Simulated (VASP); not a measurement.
# WSe2 (P6_3/mmc) in VASP: a series of runs

Runs on WSe2. Level: PBE. Tasks: single point.

All numbers are computed with VASP 6.6.1; they aren't measurements. Logs are shortened: lines on timing, memory, paths and dates and some standing lists are left out, and cuts for length are marked.

### Step 1. The cell of the first run

It takes space group P6_3/mmc (No. 194, hexagonal). Conventional cell: a = 3.288 Å, b = 3.288 Å, c = 15.356 Å, α = 90.00°, β = 90.00°, γ = 120.00°. W (site symmetry -6m2) has 6 Se at 2.54 Å and 6 W at 3.29 Å within 3.4 Å. Within 3.4 Å of Se (site symmetry 3m) lie 3 W at 2.54 Å and 7 Se at 3.29 to 3.38 Å.

### Step 2. Single point, PBE

File INCAR:

```
ALGO     = Normal         # electronic algorithm
EDIFF    = 1E-6           # SCF threshold, eV
ENCUT    = 520            # plane-wave cutoff, eV
GGA      = PE             # functional
ISIF     = 2              # what is computed and relaxed
ISMEAR   = 0              # smearing method
LASPH    = T              # aspherical terms in the spheres
LCHARG   = T              # write CHGCAR
LELF     = T              # ELF
LREAL    = F              # projectors in reciprocal space
LVHAR    = T            
LWAVE    = F              # write WAVECAR
NBANDS   = 35             # bands
NELM     = 60             # most SCF steps
PREC     = Accurate       # precision mode
SIGMA    = 0.02           # smearing width, eV
```

File KPOINTS:

```
k-points
0
Gamma
  12 12 2
```

File POSCAR:

```
WSe2
1.0
    3.2877768125      0.0000000000      0.0000000000
   -1.6438884063      2.8472982416      0.0000000000
    0.0000000000      0.0000000000     15.3564162804
W Se
2 4
Direct
    0.6666666667      0.3333333333      0.7500000000
    0.3333333333      0.6666666667      0.2500000000
    0.3333333333      0.6666666667      0.8600844506
    0.6666666667      0.3333333333      0.3600844506
    0.3333333333      0.6666666667      0.6399155494
    0.6666666667      0.3333333333      0.1399155494
```

Potentials or basis: VASP PAW PBE potentials, release 64 (W_sv, Se).

Run with:

```console
$ cat potpaw_PBE.64/W_sv/POTCAR potpaw_PBE.64/Se/POTCAR > POTCAR
$ mpirun -np 1 vasp_std > vasp.out
```

OUTCAR:

```text
EDIFF = 1E-6
   ENCUT = 520
   GGA = PE
   ISIF = 2
   ISMEAR = 0
   LASPH = T
   LREAL = F
   NELM = 60
   PREC = Accurate

 ion  position               nearest neighbor table
   1  0.667  0.333  0.750-   3 2.54   5 2.54   3 2.54   5 2.54   3 2.54   5 2.54
   2  0.333  0.667  0.250-   4 2.54   6 2.54   4 2.54   6 2.54   4 2.54   6 2.54
   3  0.333  0.667  0.860-   1 2.54   1 2.54   1 2.54
   4  0.667  0.333  0.360-   2 2.54   2 2.54   2 2.54
   5  0.333  0.667  0.640-   1 2.54   1 2.54   1 2.54
   6  0.667  0.333  0.140-   2 2.54   2 2.54   2 2.54

  LATTYP: Found a hexagonal cell.
 ALAT       =     3.2877768125
 C/A-ratio  =     4.6707599561

  Lattice vectors:

 A1 = (   3.2877768125,   0.0000000000,   0.0000000000)
 A2 = (  -1.6438884063,   2.8472982416,   0.0000000000)
 A3 = (   0.0000000000,   0.0000000000,  15.3564162804)

Analysis of symmetry for initial positions (statically):
=====================================================================
 Subroutine PRICEL returns:
 Original cell was already a primitive cell.

 Routine SETGRP: Setting up the symmetry group for a
 hexagonal supercell.

 Subroutine GETGRP returns: Found 24 space group operations
 (whereof 12 operations were pure point group operations)
 out of a pool of 24 trial point group operations.

The static configuration has the point symmetry D_3d.
 The point group associated with its full space group is D_6h.

Analysis of symmetry for dynamics (positions and initial velocities):
=====================================================================
 Subroutine PRICEL returns:
 Original cell was already a primitive cell.

 Routine SETGRP: Setting up the symmetry group for a
 hexagonal supercell.

 Subroutine GETGRP returns: Found 24 space group operations
 (whereof 12 operations were pure point group operations)
 out of a pool of 24 trial point group operations.

The dynamic configuration has the point symmetry D_3d.
 The point group associated with its full space group is D_6h.

 Subroutine INISYM returns: Found 24 space group operations
 (whereof 12 operations are pure point group operations),
 and found     1 'primitive' translations

----------------------------------------------------------------------------------------

                                     Primitive cell

  volume of cell :     143.7557

  direct lattice vectors                    reciprocal lattice vectors
     3.287776813  0.000000000  0.000000000     0.304156899  0.175605068  0.000000000
    -1.643888406  2.847298242  0.000000000     0.000000000  0.351210135  0.000000000
     0.000000000  0.000000000 15.356416280     0.000000000  0.000000000  0.065119360

  length of vectors
     3.287776813  3.287776813 15.356416280     0.351210135  0.351210135  0.065119360

  position of ions in fractional coordinates (direct lattice)
     0.666666667  0.333333333  0.750000000
     0.333333333  0.666666667  0.250000000
     0.333333333  0.666666667  0.860084451
     0.666666667  0.333333333  0.360084451
     0.333333333  0.666666667  0.639915549
     0.666666667  0.333333333  0.139915549

  ion indices of the primitive-cell ions
   primitive index   ion index
                 1           1
                 2           2
                 3           3
                 4           4
                 5           5
                 6           6

----------------------------------------------------------------------------------------

 KPOINTS: k-points

Automatic generation of k-mesh.
 Grid dimensions read from file:
 generate k-points for:   12   12    2

 Generating k-lattice:

  Cartesian coordinates                     Fractional coordinates (reciprocal lattice)
     0.025346408  0.014633756  0.000000000     0.083333333  0.000000000  0.000000000
     0.000000000  0.029267511  0.000000000     0.000000000  0.083333333  0.000000000
     0.000000000  0.000000000  0.032559680     0.000000000  0.000000000  0.500000000

  Length of vectors
     0.029267511  0.029267511  0.032559680

  Shift w.r.t. Gamma in fractional coordinates (k-lattice)
     0.000000000  0.000000000  0.000000000

 Subroutine IBZKPT returns following result:
 ===========================================

 Found     38 irreducible k-points:

 Following reciprocal coordinates:
            Coordinates               Weight
  0.000000  0.000000  0.000000      1.000000
  0.083333 -0.000000  0.000000      6.000000
  0.166667 -0.000000  0.000000      6.000000
  0.250000 -0.000000  0.000000      6.000000
  0.333333 -0.000000  0.000000      6.000000
  0.416667 -0.000000  0.000000      6.000000
[... 16 lines left out ...]
  0.250000 -0.000000  0.500000      6.000000
  0.333333 -0.000000  0.500000      6.000000
 [... further k-points ...]
   k-points           NKPTS =     38   k-points in BZ     NKDIM =     38   number of bands    NBANDS=     35
   number of dos      NEDOS =    301   number of ions     NIONS =      6
   total plane-waves  NPLWV =  69120
   dimension x,y,z NGX =    24 NGY =   24 NGZ =  120
   dimension x,y,z NGXF=    48 NGYF=   48 NGZF=  240
   ions per type =               2   4
   NGX,Y,Z   is equivalent  to a cutoff of  12.14, 12.14, 12.99 a.u.
   NGXF,Y,Z  is equivalent  to a cutoff of  24.27, 24.27, 25.98 a.u.
 SYSTEM =  unknown system
   PREC   = accura    normal or accurate (medium, high low for compatibility)
   ISTART =      0    job   : 0-new  1-cont  2-samecut
   ICHARG =      2    charge: 1-file 2-atom 10-const
   ISPIN  =      1    spin polarized calculation?
   LNONCOLLINEAR =      F non collinear calculations
   LSORBIT =      F    spin-orbit coupling
   LASPH  =      T    aspherical Exc in radial PAW
   ENCUT  =  520.0 eV  38.22 Ry    6.18 a.u.   6.11  6.11 28.55*2*pi/ulx,y,z
   NELM   =     60;   NELMIN=  2; NELMDL= -5     # of ELM steps
   EDIFF  = 0.1E-05   stopping-criterion for ELM
   LREAL  =      F    real-space projection
   EDIFFG = 0.1E-04   stopping-criterion for IOM
   NSW    =      0    number of steps for IOM
   IBRION =     -1    ionic relax: 0-MD 1-quasi-New 2-CG
   NFREE  =      0    steps in history (QN), initial steepest desc. (CG)
   ISIF   =      2    stress and relaxation
   ISYM   =      2    0-nonsym 1-usesym 2-fastsym
   POTIM  = 0.5000    time-step for ionic-motion
   TEBEG  =    0.0;   TEEND  =   0.0 temperature during run
   PSTRESS=    0.0 pullay stress
   NELECT =      52.0000    total number of electrons
   NUPDOWN=      -1.0000    fix difference up-down
   EMIN   =  10.00;   EMAX   =-10.00  energy-range for DOS
   EFERMI =   0.00;   METHOD = LEGACY
   ISMEAR =     0;   SIGMA  =   0.02  broadening in eV -4-tet -1-fermi 0-gaus
   EFERMI_NEDOS =   21; number of points for ismear=-14 and -15
   IALGO  =     38    algorithm
   IMIX   =      4    mixing-type and parameters
     AMIX     =   0.40;   BMIX     =  1.00
     AMIX_MAG =   1.60;   BMIX_MAG =  1.00
  volume/ion in A,a.u.               =      23.96       161.69
  Fermi-wavevector in a.u.,A,eV,Ry     =   1.166454  2.204278 18.512285  1.360615
  Thomas-Fermi vector in A             =   2.302967
   LORBIT       =      0    0 simple, 1 ext, 2 COOP (PROOUT), +10 PAW based schemes
   GGA     = PE    functional components
   LHFCALC =     F    Hartree Fock is set to
   AEXX    =    0.0000 exact exchange contribution
   IVDW    =     0    specifies the selected vdW correction
   LEPSILON=     F    determine dielectric tensor
   LRPA    =     F    only Hartree local field effects (RPA)
 non-spin polarized calculation
 Gauss-broadening in eV      SIGMA  =   0.02
  energy-cutoff  :      520.00
  volume of cell :      143.76
 maximum number of plane-waves:      3906
   NGX = 13   NGY = 13   NGZ = 57

 number of electron      51.9999991 magnetization

 Free energy of the ion-electron system (eV)
  ---------------------------------------------------
  ext. energy  EPLUGINS =         0.00000000
  ---------------------------------------------------
  free energy    TOTEN  =       -43.23730058 eV

  energy without entropy =      -43.23730058  energy(sigma->0) =      -43.23730058

 E-fermi :   4.5509     XC(G=0):  -9.5710

 val. band max:        4.2914057892   @ k =   0.3333   0.3333   0.0000
 cond. band min:       5.7119855573   @ k =   0.1667   0.1667   0.0000
 fundamental gap:      1.4205797681
 Fermi energy:         4.5508566492

 k-point     1 :       0.0000    0.0000    0.0000
  band No.  band energies     occupation
      1     -69.7817      2.00000
      2     -69.7817      2.00000
      3     -34.0226      2.00000
      4     -34.0226      2.00000
      5     -33.8897      2.00000
      6     -33.8897      2.00000
[... 27 lines left out ...]
     34       7.4025      0.00000
     35       8.6643      0.00000

 k-point     2 :       0.0833   -0.0000    0.0000
  band No.  band energies     occupation
      1     -69.7810      2.00000
      2     -69.7810      2.00000
      3     -34.0197      2.00000
      4     -34.0197      2.00000
      5     -33.9054      2.00000
      6     -33.9054      2.00000
[... 27 lines left out ...]
     34       7.4324      0.00000
     35       9.2191      0.00000

 k-point     3 :       0.1667   -0.0000    0.0000
  band No.  band energies     occupation
      1     -69.7791      2.00000
      2     -69.7791      2.00000
      3     -34.0116      2.00000
      4     -34.0116      2.00000
      5     -33.9482      2.00000
      6     -33.9482      2.00000
[... 27 lines left out ...]
     34       7.8353      0.00000
     35       9.8888      0.00000
[... 723 lines left out ...]
 k-point    23 :       0.2500   -0.0000    0.5000
  band No.  band energies     occupation
      1     -69.7765      2.00000
      2     -69.7765      2.00000
      3     -34.0060      2.00000
      4     -34.0060      2.00000
      5     -34.0005      2.00000
      6     -34.0005      2.00000
[... 27 lines left out ...]
     34       8.2122      0.00000
     35      10.5163      0.00000

 k-point    24 :       0.3333   -0.0000    0.5000
  band No.  band energies     occupation
      1     -69.7740      2.00000
      2     -69.7740      2.00000
      3     -34.0632      2.00000
      4     -34.0632      2.00000
      5     -33.9893      2.00000
      6     -33.9893      2.00000
[... 27 lines left out ...]
     34       8.4756      0.00000
     35      10.2496      0.00000

 [... further k-points ...]

------------------------ aborting loop because EDIFF is reached ----------------------------------------

  FORCE on cell =-STRESS in cart. coord.  units (eV):
  Direction    XX          YY          ZZ          XY          YZ          ZX
  --------------------------------------------------------------------------------------
  -------------------------------------------------------------------------------------
  Total        1.9172086      1.9172086      0.2988141     -0.0000000     -0.0000000      0.0000000
  in kB       21.3675524     21.3675524      3.3303238     -0.0000000     -0.0000000      0.0000000
  external PRESSURE =      15.3551428 kB  Pullay stress =       0.0000000 kB

 VOLUME and BASIS-vectors are now :
 -----------------------------------------------------------------------------
  energy-cutoff  :      520.00
  volume of cell :      143.76
      direct lattice vectors                 reciprocal lattice vectors
     3.287776813  0.000000000  0.000000000     0.304156899  0.175605068  0.000000000
    -1.643888406  2.847298242  0.000000000     0.000000000  0.351210135  0.000000000
     0.000000000  0.000000000 15.356416280     0.000000000  0.000000000  0.065119360

 POSITION                                       TOTAL-FORCE (eV/Angst)
 -----------------------------------------------------------------------------------
      1.64389      0.94910     11.51731        -0.000000      0.000000      0.000000
     -0.00000      1.89820      3.83910         0.000000     -0.000000      0.000000
     -0.00000      1.89820     13.20781         0.000000      0.000000      0.046175
      1.64389      0.94910      5.52961        -0.000000     -0.000000      0.046175
     -0.00000      1.89820      9.82681         0.000000      0.000000     -0.046175
      1.64389      0.94910      2.14860        -0.000000     -0.000000     -0.046175
 -----------------------------------------------------------------------------------
    total drift:                               -0.000000      0.000000     -0.000000

  FREE ENERGIE OF THE ION-ELECTRON SYSTEM (eV)
  ---------------------------------------------------
  free  energy   TOTEN  =       -43.2373005838 eV

  energy  without entropy=      -43.2373005838  energy(sigma->0) =      -43.23730058
```

Run time: 5.2 min. Hardware: 1 thread of Oxide Virtual Turin-like, shared host; peak memory 0.3 GiB.

Results:

| Item | Value |
| --- | --- |
| Free energy | -43.2373 eV |
| Pressure | 1.5 GPa |
| Largest force | 0.046 eV/Å |
| Band gap on the k mesh | 1.42 eV (least direct gap 1.65 eV) |

Forces in eV/Å, atoms in the order of the input:
```
W    0.000  0.000  0.000
W    0.000  0.000  0.000
Se   0.000  0.000  0.046
Se   0.000  0.000  0.046
Se   0.000  0.000 -0.046
Se   0.000  0.000 -0.046
```

Caveat: spin-orbit coupling is left out, which moves the levels of the heavy elements; this functional lacks dispersion, which binds layers or chains, so the pressure and a relaxed spacing across them are unreliable. A k mesh can miss the band edges.

(Part 1 of 2 ends here.)
